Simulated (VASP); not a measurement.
Here is a VASP 6.6.1 calculation.

INCAR

```
SYSTEM = FeSi
  ALGO = Normal
  EDIFF = 1E-8
  ENCUT = 520
  GGA = PE
  IBRION = 8
  ISIF = 2
  ISMEAR = -1
  LASPH = .TRUE.
  LCHARG = .FALSE.
  LREAL = .FALSE.
  LWAVE = .FALSE.
  NBANDS = 13
  NELM = 80
  NSW = 1
  PREC = Accurate
  SIGMA = 0.15
```

Contents of KPOINTS:

```
k-points
0
G
  20 20 20
  0 0 0
```

The input POSCAR:

```
FeSi
1.0
    2.7597981269      0.0000000000      0.0000000000
    0.0000000000      2.7597981269      0.0000000000
    0.0000000000      0.0000000000      2.7597981269
Fe Si
1 1
Direct
    0.0000000000      0.0000000000      0.0000000000
    0.5000000000      0.5000000000      0.5000000000
```

Potentials or basis: VASP PAW PBE potentials, release 64 (Fe, Si).

The run is started by

```bash
$ cat potpaw_PBE.64/Fe/POTCAR potpaw_PBE.64/Si/POTCAR > POTCAR
$ mpirun -np 1 vasp_std > vasp.out
```

**Question.** Predict the highest phonon frequency at Γ.

**Answer.** 311 cm⁻¹.

Phonon frequencies in cm⁻¹ (negative: imaginary):
| q point | frequencies |
| --- | --- |
| (0.000, 0.000, 0.000) | 0 0 0 311 311 311 |

Caveat: the run has no spin polarisation. Spin polarisation is off, so any magnetic state and its effect on volume and gap are missing.

The PBE phonon run behind this took 3 min on one MPI rank of Intel Xeon 6975P-C (Granite Rapids). The host was shared with other jobs, which can slow a run.
